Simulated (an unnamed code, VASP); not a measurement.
Te: VASP beside the unnamed code

```
Te
1.0
     4.31862    0.00000    0.00000
    -2.15931    3.74003    0.00000
     0.00000    0.00000    5.95118
Te
3
Direct
  0.28418 0.00000 0.33333
  0.00000 0.28418 0.66667
  0.71582 0.71582 0.00000
```

Alike in both runs: functional PBEsol; k mesh 12 × 12 × 6; occupations gaussian, width 0.01 eV; no spin polarisation.

The unnamed code relaxed the structure, and its values are those at the end. VASP's run is a single point on that final structure, the one shown.

|  | VASP | unnamed code |
| --- | --- | --- |
| version | VASP 6.6.1 | unnamed code |
| potentials or method | VASP PAW PBE potentials, release 64 (Te) | scalar-relativistic, plane waves, PAW |
| plane-wave cutoff (eV) | 520 | 420 |
| valence electrons in the cell | 18 | 48 |

```tsv
	VASP	unnamed code	unnamed code less VASP
pressure (GPa)	0.1	0.0	-0.07
rms of the force components (eV/Å)	0.009	0.001	-0.0082
```

VASP's potentials were made for PBE, not for PBEsol. VASP's potentials hold 18 valence electrons a cell and the unnamed code's 48, so a difference there can come from the potentials and not from the codes.

Spin-orbit coupling is off throughout.

Cost of the runs:

|  | VASP | unnamed code |
| --- | --- | --- |
| wall time | not given | 5.1 min |
| run on | 1 core | 1 thread |
| processor | Intel Xeon 6975P-C (Granite Rapids) | AMD EPYC (Zen 3) |
| launch command | `mpirun -np 1 vasp_std > vasp.out` | `dft run input.yaml --threads 1 --pin off --max-ram 2560MiB --backend cpu --events-out ev --progress --plain --runs-dir out` |

Each time is that of a single run on a host shared with other jobs, which can slow it. The unnamed code's time covers its whole relaxation, of 6 steps. The unnamed code was a development build.
